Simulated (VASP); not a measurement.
Here is a VASP 6.6.1 calculation.

File INCAR:

```
PREC = Accurate
ENCUT = 520
EDIFF = 1E-7
ISMEAR = 0
SIGMA = 0.2
LREAL = False
LASPH = True
NELM = 60
ALGO = Normal
ISIF = 2
LWAVE = False
LCHARG = False
GGA = PE
NBANDS = 83
```

File KPOINTS:

```
Automatic mesh
0
Gamma
  6 6 1
```

The input POSCAR:

```
Zr5N2
1.0
    3.2703260291      0.0000000000      0.0000000000
   -1.6351630146      2.8321854199      0.0000000000
    0.0000000000      0.0000000000     26.3515537425
Zr N
10 4
Direct
    0.3333333333      0.6666666667      0.4482123952
    0.6666666667      0.3333333333      0.3513760073
    0.3333333333      0.6666666667      0.2500000000
    0.6666666667      0.3333333333      0.1486239927
    0.3333333333      0.6666666667      0.0517876048
    0.6666666667      0.3333333333      0.9482123952
    0.3333333333      0.6666666667      0.8513760073
    0.6666666667      0.3333333333      0.5517876048
    0.3333333333      0.6666666667      0.6486239927
    0.6666666667      0.3333333333      0.7500000000
    0.0000000000      0.0000000000      0.4004319228
    0.0000000000      0.0000000000      0.0995680772
    0.0000000000      0.0000000000      0.9004319228
    0.0000000000      0.0000000000      0.5995680772
```

Potentials or basis: VASP PAW PBE potentials, release 64 (Zr_sv, N).

Command:

```sh
$ cat potpaw_PBE.64/Zr_sv/POTCAR potpaw_PBE.64/N/POTCAR > POTCAR
$ mpirun -np 1 vasp_std > vasp.out
```

What does it give for the largest force?

0.018 eV/Å.

What does it give for the pressure?

0.2 GPa.

Predict the band gap on the k mesh.

zero (bands 70 and 71 overlap by 0.92 eV).

Forces on the atoms (eV/Å):
```
Zr   0.000  0.000  0.018
Zr   0.000  0.000  0.000
Zr   0.000  0.000  0.000
Zr   0.000  0.000  0.000
Zr   0.000  0.000 -0.018
Zr   0.000  0.000  0.018
Zr   0.000  0.000  0.000
Zr   0.000  0.000 -0.018
Zr   0.000  0.000  0.000
Zr   0.000  0.000  0.000
N    0.000  0.000 -0.008
N    0.000  0.000  0.008
N    0.000  0.000 -0.008
N    0.000  0.000  0.008
```

Caveat: the k points lie up to 0.37 Å⁻¹ apart, too coarse for converged energies and pressures of a metal; the cell differs from its parent crystal (with an interstitial atom).

The PBE single point behind this (14 atoms in its input) needed 2.5 min on one MPI rank of Intel Xeon 6975P-C (Granite Rapids). The host was shared with other jobs, which can slow a run.
